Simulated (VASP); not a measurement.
# VO2 (P4_2/mnm) in VASP: further runs

Runs on VO2. Level: PBE. Tasks: single point, relaxation of shape and atoms at fixed volume.

Everything below comes from runs of VASP 6.6.1. Logs are shortened: lines on timing, memory, paths and dates and some standing lists are left out, and cuts for length are marked.

## (1) The cell of the first run

The structure is tetragonal, space group P4_2/mnm (No. 136). The conventional cell has a = 4.516 Å, b = 4.516 Å, c = 2.807 Å, α = 90.00°, β = 90.00°, γ = 90.00°. Within 2.5 Å of V (site symmetry mmm) lie 6 O at 1.90 to 1.91 Å. O (site symmetry m2m) has 3 V at 1.90 to 1.91 Å and 11 O at 2.57 to 2.81 Å within 2.9 Å.

## (2) Single point, PBE, collinear spin, ferromagnetic start (9.54 Å³/atom)

File INCAR:

```
SYSTEM = VO2
  PREC = Accurate
  ENCUT = 600
  EDIFF = 1E-6
  ISMEAR = 0
  SIGMA = 0.05
  LREAL = .False.
  LASPH = .True.
  NELM = 200
  ALGO = Normal
  ISIF = 2
  LWAVE = .False.
  LCHARG = .True.
  ISPIN = 2
  MAGMOM = 0.91 0.91 0 0 0 0
  LORBIT = 11
  LMAXMIX = 4
  GGA = PE
  LELF = .True.
  LVHAR = .True.
  NBANDS = 38
  GGA_COMPAT = .False.
```

File KPOINTS:

```
regular mesh
0
Gamma
  6 6 10
  0 0 0
```

File POSCAR:

```
VO2
1.0
    4.5159823965      0.0000000000      0.0000000000
    0.0000000000      4.5159823965      0.0000000000
    0.0000000000      0.0000000000      2.8065661401
V O
2 4
Direct
    0.0000000000      0.0000000000      0.0000000000
    0.5000000000      0.5000000000      0.5000000000
    0.2985326777      0.2985326777      0.0000000000
    0.2014673223      0.7985326777      0.5000000000
    0.7014673223      0.7014673223      0.0000000000
    0.7985326777      0.2014673223      0.5000000000
```

Potentials or basis: VASP PAW PBE potentials, release 64 (V_sv, O).

Run with:

```bash
cat potpaw_PBE.64/V_sv/POTCAR potpaw_PBE.64/O/POTCAR > POTCAR
mpirun -np 1 vasp_std > vasp.out
```

OUTCAR:

```text
SYSTEM = VO2
   PREC = Accurate
   ENCUT = 600
   EDIFF = 1E-6
   ISMEAR = 0
   LREAL = .False.
   LASPH = .True.
   NELM = 200
   ISIF = 2
   ISPIN = 2
   LORBIT = 11
   GGA = PE

 ion  position               nearest neighbor table
   1  0.000  0.000  0.000-   4 1.90   6 1.90   4 1.90   6 1.90   5 1.91   3 1.91
   2  0.500  0.500  0.500-   3 1.90   5 1.90   3 1.90   5 1.90   4 1.91   6 1.91
   3  0.299  0.299  0.000-   2 1.90   2 1.90   1 1.91
   4  0.201  0.799  0.500-   1 1.90   1 1.90   2 1.91
   5  0.701  0.701  0.000-   2 1.90   2 1.90   1 1.91
   6  0.799  0.201  0.500-   1 1.90   1 1.90   2 1.91

  LATTYP: Found a simple tetragonal cell.
 ALAT       =     4.5159823965
 C/A-ratio  =     0.6214741099

  Lattice vectors:

 A1 = (   4.5159823965,   0.0000000000,   0.0000000000)
 A2 = (   0.0000000000,   4.5159823965,   0.0000000000)
 A3 = (   0.0000000000,   0.0000000000,   2.8065661401)

Analysis of symmetry for initial positions (statically):
=====================================================================
 Subroutine PRICEL returns:
 Original cell was already a primitive cell.

 Routine SETGRP: Setting up the symmetry group for a
 simple tetragonal supercell.

 Subroutine GETGRP returns: Found 16 space group operations
 (whereof  8 operations were pure point group operations)
 out of a pool of 16 trial point group operations.

The static configuration has the point symmetry D_2h.
 The point group associated with its full space group is D_4h.

Analysis of symmetry for dynamics (positions and initial velocities):
=====================================================================
 Subroutine PRICEL returns:
 Original cell was already a primitive cell.

 Routine SETGRP: Setting up the symmetry group for a
 simple tetragonal supercell.

 Subroutine GETGRP returns: Found 16 space group operations
 (whereof  8 operations were pure point group operations)
 out of a pool of 16 trial point group operations.

The dynamic configuration has the point symmetry D_2h.
 The point group associated with its full space group is D_4h.

Analysis of structural, dynamic, and magnetic symmetry:
=====================================================================
 Subroutine PRICEL returns:
 Original cell was already a primitive cell.

 Routine SETGRP: Setting up the symmetry group for a
 simple tetragonal supercell.

 Subroutine GETGRP returns: Found 16 space group operations
 (whereof  8 operations were pure point group operations)
 out of a pool of 16 trial point group operations.

The overall configuration has the point symmetry D_2h.
 The point group associated with its full space group is D_4h.

 Subroutine INISYM returns: Found 16 space group operations
 (whereof  8 operations are pure point group operations),
 and found     1 'primitive' translations

----------------------------------------------------------------------------------------

                                     Primitive cell

  volume of cell :      57.2374

  direct lattice vectors                    reciprocal lattice vectors
     4.515982397  0.000000000  0.000000000     0.221435761  0.000000000  0.000000000
     0.000000000  4.515982397  0.000000000     0.000000000  0.221435761  0.000000000
     0.000000000  0.000000000  2.806566140     0.000000000  0.000000000  0.356307299

  length of vectors
     4.515982397  4.515982397  2.806566140     0.221435761  0.221435761  0.356307299

  position of ions in fractional coordinates (direct lattice)
     0.000000000  0.000000000  0.000000000
     0.500000000  0.500000000  0.500000000
     0.298532678  0.298532678  0.000000000
     0.201467322  0.798532678  0.500000000
     0.701467322  0.701467322  0.000000000
     0.798532678  0.201467322  0.500000000

  ion indices of the primitive-cell ions
   primitive index   ion index
                 1           1
                 2           2
                 3           3
                 4           4
                 5           5
                 6           6

[... 39 lines left out ...]
 Gauss-broadening in eV      SIGMA  =   0.05
  energy-cutoff  :      600.00
  volume of cell :       57.24
 maximum number of plane-waves:      1938
   NGX = 19   NGY = 19   NGZ = 11

 number of electron      50.0000014 magnetization       1.9996928

 Free energy of the ion-electron system (eV)
  ---------------------------------------------------
  ext. energy  EPLUGINS =         0.00000000
  ---------------------------------------------------
  free energy    TOTEN  =       -51.87986532 eV

  energy without entropy =      -51.87706722  energy(sigma->0) =      -51.87846627

 E-fermi :   6.7339     XC(G=0): -11.9475

 val. band max:        6.7278616408   @ k =   0.5000   0.3333   0.3000
 cond. band min:       6.7542970754   @ k =   0.3333   0.1667   0.4000
 fundamental gap:      0.0264354345
 Fermi energy:         6.7338986535

 spin component 1

 k-point     1 :       0.0000    0.0000    0.0000
  band No.  band energies     occupation
      1     -59.3559      1.00000
      2     -59.3449      1.00000
      3     -33.2131      1.00000
      4     -33.2131      1.00000
      5     -33.1133      1.00000
      6     -33.1133      1.00000
[... 949 lines left out ...]
     36      17.0038      0.00000
     37      20.2692      0.00000

 [... further k-points ...]

 spin component 2

 k-point     1 :       0.0000    0.0000    0.0000
  band No.  band energies     occupation
      1     -58.2690      1.00000
      2     -58.2573      1.00000
      3     -32.1435      1.00000
      4     -32.1435      1.00000
      5     -32.0533      1.00000
      6     -32.0324      1.00000
[... 949 lines left out ...]
     36      17.1061      0.00000
     37      20.5524      0.00000

 [... further k-points ...]

 [bands above 37 left out]

------------------------ aborting loop because EDIFF is reached ----------------------------------------

  FORCE on cell =-STRESS in cart. coord.  units (eV):
  Direction    XX          YY          ZZ          XY          YZ          ZX
  --------------------------------------------------------------------------------------
  -------------------------------------------------------------------------------------
  Total        3.9224811      3.9224811      4.0422074      0.0000000      0.0000000      0.0000000
  in kB      109.7973051    109.7973051    113.1486589      0.0000000      0.0000000      0.0000000
  external PRESSURE =     110.9144230 kB  Pullay stress =       0.0000000 kB

 VOLUME and BASIS-vectors are now :
 -----------------------------------------------------------------------------
  energy-cutoff  :      600.00
  volume of cell :       57.24
      direct lattice vectors                 reciprocal lattice vectors
     4.515982397  0.000000000  0.000000000     0.221435761  0.000000000  0.000000000
     0.000000000  4.515982397  0.000000000     0.000000000  0.221435761  0.000000000
     0.000000000  0.000000000  2.806566140     0.000000000  0.000000000  0.356307299

 POSITION                                       TOTAL-FORCE (eV/Angst)
 -----------------------------------------------------------------------------------
      0.00000      0.00000      0.00000        -0.000000      0.000000      0.000000
      2.25799      2.25799      1.40328        -0.000000      0.000000      0.000000
      1.34817      1.34817      0.00000        -0.020114     -0.020114      0.000000
      0.90982      3.60616      1.40328         0.020114     -0.020114      0.000000
      3.16781      3.16781      0.00000         0.020114      0.020114      0.000000
      3.60616      0.90982      1.40328        -0.020114      0.020114      0.000000
 -----------------------------------------------------------------------------------
    total drift:                                0.000000      0.000000      0.000000

  FREE ENERGIE OF THE ION-ELECTRON SYSTEM (eV)
  ---------------------------------------------------
  free  energy   TOTEN  =       -51.8798653222 eV

  energy  without entropy=      -51.8770672156  energy(sigma->0) =      -51.87846627

 total charge

# of ion       s       p       d       tot
------------------------------------------
    1        2.295   6.363   2.957  11.615
    2        2.295   6.363   2.957  11.615
    3        1.571   3.497   0.000   5.069
    4        1.571   3.497   0.000   5.069
    5        1.571   3.497   0.000   5.069
    6        1.571   3.497   0.000   5.069
--------------------------------------------------
tot         10.874  26.715   5.915  43.505

 magnetization (x)

# of ion       s       p       d       tot
------------------------------------------
    1        0.013   0.013   1.010   1.036
    2        0.013   0.013   1.010   1.036
    3       -0.002  -0.045   0.000  -0.047
    4       -0.002  -0.045   0.000  -0.047
    5       -0.002  -0.045   0.000  -0.047
    6       -0.002  -0.045   0.000  -0.047
--------------------------------------------------
tot          0.018  -0.154   2.021   1.886
```

Run time: 3.3 min. Hardware: 1 thread of Intel Xeon Platinum 8488C (Sapphire Rapids), shared host; peak memory 0.35 GiB.

What came out:

```
Free energy                                           : -51.8799 eV
Pressure                                              : 11.1 GPa
Largest force                                         : 0.028 eV/Å
Band gap on the k mesh                                : zero (filled and empty bands overlap)
Net moment                                            : 2.00 μB per cell
Site moments                                          : V +1.04; O -0.05 μB
Valence electrons inside the program's atomic spheres : V 11.62; O 5.07
```

Forces on the atoms (eV/Å):
```
V    0.000  0.000  0.000
V    0.000  0.000  0.000
O   -0.020 -0.020  0.000
O    0.020 -0.020  0.000
O    0.020  0.020  0.000
O   -0.020  0.020  0.000
```

Stress tensor (GPa, compression positive):
```
10.98  0.00  0.00
 0.00 10.98  0.00
 0.00  0.00 11.31
```

Caveat: the cell stands under pressure; semilocal functionals often make such compounds metallic where correlation or magnetic order opens a gap, which also shifts bond lengths.

## (3) Relaxation of shape and atoms at fixed volume, PBE, collinear spin, ferromagnetic start (10.33 Å³/atom)

This run uses another cell than the first one, of 10.33 Å³/atom.

File INCAR:

```
PREC     = Accurate       # precision mode
ENCUT    = 600            # plane-wave cutoff, eV
EDIFF    = 1E-7           # SCF threshold, eV
ISMEAR   = 0              # smearing method
SIGMA    = 0.05           # smearing width, eV
LREAL    = F              # projectors in reciprocal space
LASPH    = T              # aspherical terms in the spheres
NELM     = 200            # most SCF steps
ALGO     = Normal         # electronic algorithm
ISIF     = 4              # what is computed and relaxed
LWAVE    = F              # write WAVECAR
LCHARG   = F              # write CHGCAR
ISPIN    = 2              # spin polarisation
MAGMOM   = 0.93 0.93 0 0 0 0 # initial moments
LORBIT   = 11             # projections on sites
LMAXMIX  = 4              # l up to which the mixer works
GGA      = PE             # functional
IBRION   = 2              # ionic algorithm
NSW      = 60             # ionic steps
EDIFFG   = -0.01          # ionic threshold
GGA_COMPAT= F            
NELMIN   = 4            
KPAR     = 4
```

File KPOINTS:

```
regular mesh
0
Gamma
  6 6 10
```

File POSCAR:

```
VO2
1.0
    4.6475920894      0.0000000000      0.0000000000
    0.0000000000      4.6475920894      0.0000000000
    0.0000000000      0.0000000000      2.8706871194
V O
2 4
Direct
    0.0000000000      0.0000000000      0.0000000000
    0.5000000000      0.5000000000      0.5000000000
    0.3009078138      0.3009078138      0.0000000000
    0.1990921862      0.8009078138      0.5000000000
    0.6990921862      0.6990921862      0.0000000000
    0.8009078138      0.1990921862      0.5000000000
```

Potentials or basis: VASP PAW PBE potentials, release 64 (V_sv, O).

Run with:

```bash
cat potpaw_PBE.64/V_sv/POTCAR potpaw_PBE.64/O/POTCAR > POTCAR
mpirun -np 4 vasp_std > vasp.out
```

Run time: 98 s. Hardware: 4 MPI ranks of AMD EPYC 9R45 (Zen 5), shared host; peak memory 0.33 GiB.

Results (log left out):

* Free energy: -51.9240 eV
* Energy gained by relaxing: 0.1 meV/atom
* Ionic steps: 3
* Pressure after relaxing: -7.5 GPa
* Band gap on the k mesh: zero (filled and empty bands overlap)
* Net moment: 2.00 μB per cell
* Site moments: V +1.06; O -0.06 μB
* Valence electrons inside the program's atomic spheres: V 11.43; O 5.02

Forces in eV/Å, atoms in the order of the input:
```
V    0.000  0.000  0.000
V    0.000  0.000  0.000
O    0.002  0.002  0.000
O   -0.002  0.002  0.000
O   -0.002 -0.002  0.000
O    0.002 -0.002  0.000
```

Stress tensor (GPa, compression positive):
```
-7.53  0.00  0.00
 0.00 -7.53  0.00
 0.00  0.00 -7.46
```

The path:
```
step  energy change (eV)  largest force (eV/Å)  pressure (GPa)  volume (Å³)
   1              0.0000                0.0712           -7.81        62.01
   2             -0.0007                0.0202           -7.59        62.01
   3             -0.0008                0.0026           -7.51        62.01
```

Final structure:
```cif
data_structure
_symmetry_space_group_name_H-M 'P 1'
_symmetry_Int_Tables_number 1
_cell_length_a 4.6501
_cell_length_b 4.6501
_cell_length_c 2.8676
_cell_angle_alpha 90.000
_cell_angle_beta 90.000
_cell_angle_gamma 90.000
_cell_volume 62.01
loop_
_atom_site_label
_atom_site_type_symbol
_atom_site_fract_x
_atom_site_fract_y
_atom_site_fract_z
_atom_site_occupancy
V1 V 0.00000 0.00000 0.00000 1
V2 V 0.50000 0.50000 0.50000 1
O1 O 0.30161 0.30161 0.00000 1
O2 O 0.19839 0.80161 0.50000 1
O3 O 0.69839 0.69839 0.00000 1
O4 O 0.80161 0.19839 0.50000 1
```

Levels at points of the mesh, in eV from the Fermi level:
Spin up:
```tsv
k point	band 23	band 24	band 25	band 26	band 27	band 28	band 29	band 30
(0.00, 0.00, 0.00)	-1.82	-1.50	-0.97	-0.73	-0.35	-0.35	-0.15	1.58
(0.50, 0.00, 0.00)	-2.09	-2.09	-0.31	-0.31	0.19	0.19	0.92	0.92
(0.50, 0.50, 0.00)	-2.57	-2.57	-0.94	-0.94	-0.34	-0.34	1.29	1.29
(0.00, 0.00, 0.50)	-3.01	-3.01	0.31	0.31	0.50	0.50	0.96	0.96
(0.50, 0.00, 0.50)	-2.34	-2.34	-0.82	-0.82	0.49	0.49	1.20	1.20
(0.50, 0.50, 0.50)	-2.19	-2.19	0.02	0.02	0.44	0.44	0.50	0.50
```
Spin down:
```csv
k point,band 21,band 22,band 23,band 24,band 25,band 26,band 27,band 28
"(0.00, 0.00, 0.00)",-2.05,-1.93,-1.93,-1.48,0.23,0.29,0.88,0.97
"(0.50, 0.00, 0.00)",-2.91,-2.91,-2.17,-2.17,0.80,0.80,1.44,1.44
"(0.50, 0.50, 0.00)",-2.67,-2.67,-2.64,-2.64,0.19,0.19,0.98,0.98
"(0.00, 0.00, 0.50)",-3.61,-3.61,-2.98,-2.98,1.31,1.31,1.68,1.68
"(0.50, 0.00, 0.50)",-3.45,-3.45,-2.46,-2.46,0.38,0.38,1.67,1.67
"(0.50, 0.50, 0.50)",-2.68,-2.68,-2.20,-2.20,1.03,1.03,1.48,1.48
```

Caveat: semilocal functionals often make such compounds metallic where correlation or magnetic order opens a gap, which also shifts bond lengths. With open d or f shells a metallic result of PBE can be an artefact of self-interaction; +U or a hybrid may open a gap.

## (4) Single point, PBE, collinear spin, ferromagnetic start (10.14 Å³/atom)

This run uses another cell than the first one, of 10.14 Å³/atom.

File INCAR:

```
SYSTEM = VO2
  PREC = Accurate
  ENCUT = 600
  EDIFF = 1E-6
  ISMEAR = 0
  SIGMA = 0.05
  LREAL = .False.
  LASPH = .True.
  NELM = 200
  ALGO = Normal
  ISIF = 2
  LWAVE = .False.
  LCHARG = .False.
  ISPIN = 2
  MAGMOM = 0.92 0.92 0 0 0 0
  LORBIT = 11
  LMAXMIX = 4
  GGA = PE
  NBANDS = 38
  GGA_COMPAT = .False.
```

File KPOINTS:

```
regular mesh
0
Gamma
  6 6 10
  0 0 0
```

POSCAR, as its differences from that of step 3:

```diff
@@ -2,5 +2,5 @@
 1.0
-    4.6475920894      0.0000000000      0.0000000000
-    0.0000000000      4.6475920894      0.0000000000
-    0.0000000000      0.0000000000      2.8706871194
+    4.6176067895      0.0000000000      0.0000000000
+    0.0000000000      4.6176067895      0.0000000000
+    0.0000000000      0.0000000000      2.8521660417
 V O
```

Run with:

```bash
cat potpaw_PBE.64/V_sv/POTCAR potpaw_PBE.64/O/POTCAR > POTCAR
mpirun -np 1 vasp_std > vasp.out
```

Wall time 4.6 min (1 thread of Intel Xeon Platinum 8488C (Sapphire Rapids), shared host); peak memory 0.37 GiB.

The run converged. Its results:

* Free energy: -51.9625 eV
* Pressure: -3.6 GPa
* Largest force: 0.031 eV/Å
* Band gap on the k mesh: zero (filled and empty bands overlap)
* Net moment: 2.00 μB per cell
* Site moments: V +1.06; O -0.06 μB
* Valence electrons inside the program's atomic spheres: V 11.47; O 5.03

Forces on the atoms (eV/Å):
```
V    0.000  0.000  0.000
V    0.000  0.000  0.000
O   -0.022 -0.022  0.000
O    0.022 -0.022  0.000
O    0.022  0.022  0.000
O   -0.022  0.022  0.000
```

Stress tensor (GPa, compression positive):
```
-3.74  0.00  0.00
 0.00 -3.74  0.00
 0.00  0.00 -3.33
```

Levels at points of the mesh, in eV from the Fermi level:
Spin up:
```tsv
k point	band 23	band 24	band 25	band 26	band 27	band 28	band 29	band 30
(0.00, 0.00, 0.00)	-1.87	-1.52	-1.00	-0.76	-0.35	-0.35	-0.19	1.67
(0.50, 0.00, 0.00)	-2.14	-2.14	-0.32	-0.32	0.22	0.22	0.95	0.95
(0.50, 0.50, 0.00)	-2.63	-2.63	-0.97	-0.97	-0.33	-0.33	1.32	1.32
(0.00, 0.00, 0.50)	-3.07	-3.07	0.34	0.34	0.53	0.53	0.98	0.98
(0.50, 0.00, 0.50)	-2.41	-2.41	-0.84	-0.84	0.51	0.51	1.24	1.24
(0.50, 0.50, 0.50)	-2.22	-2.22	0.04	0.04	0.44	0.44	0.52	0.52
```
Spin down:
```csv
k point,band 22,band 23,band 24,band 25,band 26,band 27
"(0.00, 0.00, 0.00)",-1.97,-1.97,-1.50,0.20,0.26,0.85
"(0.50, 0.00, 0.00)",-2.98,-2.22,-2.22,0.78,0.78,1.45
"(0.50, 0.50, 0.00)",-2.74,-2.70,-2.70,0.16,0.16,0.97
"(0.00, 0.00, 0.50)",-3.74,-3.04,-3.04,1.33,1.33,1.71
"(0.50, 0.00, 0.50)",-3.53,-2.53,-2.53,0.35,0.35,1.69
"(0.50, 0.50, 0.50)",-2.77,-2.23,-2.23,1.03,1.03,1.48
```

Caveat: the cell stands under tension; semilocal functionals often make such compounds metallic where correlation or magnetic order opens a gap, which also shifts bond lengths. With open d or f shells a metallic result of PBE can be an artefact of self-interaction; +U or a hybrid may open a gap.

## (5) Overview

| task | cell | gap on the mesh (eV) | pressure (GPa) | moment (μB) | largest force (eV/Å) |
| --- | --- | --- | --- | --- | --- |
| single point | a = 4.516, b = 4.516, c = 2.807 Å, 6 atoms, atomic positions A | none | 11.1 | 2.00 | 0.03 |
| relaxation of shape and atoms at fixed volume | relaxed from a = 4.648, b = 4.648, c = 2.871 Å, 6 atoms, atomic positions B | none | -7.5 | 2.00 | - |
| single point | a = 4.618, b = 4.618, c = 2.852 Å, 6 atoms, atomic positions B | none | -3.6 | 2.00 | 0.03 |

Alike in all rows: level PBE; potentials or basis VASP PAW PBE potentials, release 64 (V_sv, O); spin collinear, ferromagnetic start; k mesh 6 × 6 × 10; cutoff (eV) 600; smearing gaussian 0.05 eV.

Caveats: semilocal functionals often make such compounds metallic where correlation or magnetic order opens a gap, which also shifts bond lengths; the cell stands under pressure (at least some runs); the cell stands under tension (at least some runs).

Absolute energies hang on the potentials; compare differences alone.

The gap in the log of VASP goes by the Fermi energy; the results here count the filled bands.